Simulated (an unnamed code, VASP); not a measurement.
**One calculation of PtSe2, two programs**

```
CELL_PARAMETERS angstrom
3.72400 0.00000 0.00000
-1.86200 3.22508 0.00000
0.00000 0.00000 5.06200
ATOMIC_POSITIONS crystal
Pt 0.00000 0.00000 0.00000
Se 0.66667 0.33333 0.75000
Se 0.33333 0.66667 0.25000
```

Alike in both runs: task single point; functional PBE-based screened hybrid with a share of 0.35 of exact exchange and HFSCREEN = 0.2078699; k mesh 5 × 5 × 3; occupations fermi-dirac, width 0.05 eV; no spin polarisation.

|  | VASP | unnamed code |
| --- | --- | --- |
| version | VASP 6.6.1 | unnamed code |
| potentials or method | VASP PAW PBE potentials, release 64 (Pt, Se) | unnamed-code PAW |
| plane-wave cutoff (eV) | 520 | 420 |
| valence electrons in the cell | 22 | 50 |

|  | VASP | unnamed code | unnamed code less VASP |
| --- | --- | --- | --- |
| gap on the k mesh at the Fermi level (eV) | 0.37 | 0.38 | +0.015 |
| least direct gap on the mesh (eV) | 1.53 | 1.54 | +0.019 |
| pressure (GPa) | 0.6 | 0.9 | +0.32 |
| traceless stress, the component that is largest in VASP (GPa) | 0.97 | 0.86 | -0.110 |
| rms of the force components (eV/Å) | 0.068 | 0.061 | -0.0076 |

VASP's potentials were made for PBE, not for PBE-based screened hybrid. Atom by atom the forces differ by 0.008 eV/Å (rms over components). VASP's potentials hold 22 valence electrons a cell and the unnamed code's 50, so a difference there can come from the potentials and not from the codes.

Spin-orbit coupling is off throughout. Noted on the unnamed code's run: odd divisions of the mesh miss points on the zone boundary, where band edges often lie, so the gap on the mesh can be too wide.

Time and hardware:

|  | VASP | unnamed code |
| --- | --- | --- |
| wall time | not given | 28 s |
| run on | 1 core | 2 threads |
| processor | Intel Xeon Platinum 8259CL (Skylake/Cascade Lake) | Arm Neoverse V1 |
| launch command | `mpirun -np 1 vasp_std > vasp.out` | `dft run input.yaml --threads 2 --pin off --max-ram 5632MiB --backend cpu --events-out ev --progress --plain --runs-dir out` |

Each run was timed once on a shared host, so it is rough. A time includes anything else that the run computed. The unnamed code was a development build.
